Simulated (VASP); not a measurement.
**In3SCl: single point with PBEsol**

In3SCl:

```
Cl S In
1.0
     5.34905    0.00000    0.00000
     0.00000    5.34905    0.00000
     0.00000    0.00000    5.34905
Cl S In
1 1 3
Cartesian
  0.0000 0.0000 0.0000
  2.6745 2.6745 2.6745
  2.6745 2.6745 0.0000
  2.6745 0.0000 2.6745
  0.0000 2.6745 2.6745
```

```yaml
Program: VASP 6.6.1
Task: single point
Functional: PBEsol
Potentials_or_basis: VASP PAW PBE potentials, release 64 (Cl, S, In_d)
Cutoff: 500 eV
k_mesh: 4 × 4 × 4
Occupations: gaussian, width 0.05 eV
Spin: no spin polarisation
Dipole_correction: no
Further_INCAR_settings: ALGO = Normal; EDIFF = 1e-06; NBANDS = 34
```

```
Pressure               : 0.3 GPa
Band gap on the k mesh : zero (bands 26 and 27 overlap by 0.15 eV)
```

Levels at points of the mesh, in eV from the Fermi level:
```csv
k point,band 22,band 23,band 24,band 25,band 26,band 27,band 28,band 29,band 30,band 31
"(0.00, 0.00, 0.00)",-3.78,-3.78,-3.32,-3.32,-3.32,2.47,2.47,2.47,2.88,2.88
"(0.50, 0.00, 0.00)",-3.61,-3.38,-3.38,-2.38,-0.42,1.28,1.48,1.48,1.94,2.11
"(0.50, 0.50, 0.00)",-3.35,-3.35,-3.26,-1.34,0.14,0.14,0.97,0.97,2.35,2.35
"(0.50, 0.50, 0.50)",-3.93,-3.93,-0.03,-0.03,-0.03,-0.01,-0.01,-0.01,2.02,3.10
```

Wall time 56 s on 1 thread of Intel(R) Xeon(R) Processor (Emerald Rapids) (shared host), peak memory 0.25 GiB.

Caveat: the PAW data sets were made with another functional, which shifts forces and pressure a little; spin-orbit coupling is left out, which moves the levels of the heavy elements.
